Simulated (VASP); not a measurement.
The system is Ge.

```
Ge
1.0
    -2.57449    2.57449    1.39741
     2.57449   -2.57449    1.39741
     2.57449    2.57449   -1.39741
Ge
2
Cartesian
  0.0000 0.0000 1.3974
  2.5745 0.0000 0.6987
```

```yaml
Program: VASP 6.6.1
Task: relaxation of cell and atoms
Functional: LDA
Potentials_or_basis: VASP PAW LDA potentials, release 64 (Ge_d)
Cutoff: 600 eV
k_mesh: 11 × 11 × 11
Occupations: fermi-dirac, width 0.05 eV
Spin: no spin polarisation
```

At the start: pressure -2.4 GPa; volume 18.52 Å³/atom.

Problem. How do energy, volume and symmetry change on relaxing?

Solution. Over 6 steps the energy falls by 4.1 meV/atom and the volume is 17.98 Å³/atom (-2.9 %); space group I4_1/amd (No. 141, to 0.1 Å) before and after.

The path:
```
step  energy change (eV)  largest force (eV/Å)  pressure (GPa)  volume (Å³)
   1              0.0000                0.0000           -2.37        37.05
   2             -0.0073                0.0000            0.64        35.60
   3             -0.0082                0.0000            0.09        35.94
   4             -0.0082                0.0000           -0.11        35.97
   5             -0.0082                0.0000           -0.07        35.97
   6             -0.0082                0.0000           -0.07        35.97
```

Final structure:
```cif
data_structure
_symmetry_space_group_name_H-M 'P 1'
_symmetry_Int_Tables_number 1
_cell_length_a 3.8631
_cell_length_b 3.8631
_cell_length_c 3.8631
_cell_angle_alpha 97.350
_cell_angle_beta 97.350
_cell_angle_gamma 138.084
_cell_volume 35.97
loop_
_atom_site_label
_atom_site_type_symbol
_atom_site_fract_x
_atom_site_fract_y
_atom_site_fract_z
_atom_site_occupancy
Ge1 Ge 0.50000 0.50000 0.00000 1
Ge2 Ge 0.25000 0.75000 0.50000 1
```

The LDA cell relaxation behind this (2 atoms in its input) needed 91 s on one MPI rank of Intel Xeon 6975P-C (Granite Rapids). The command was `mpirun -np 1 vasp_std > vasp.out`. The host was shared with other jobs.
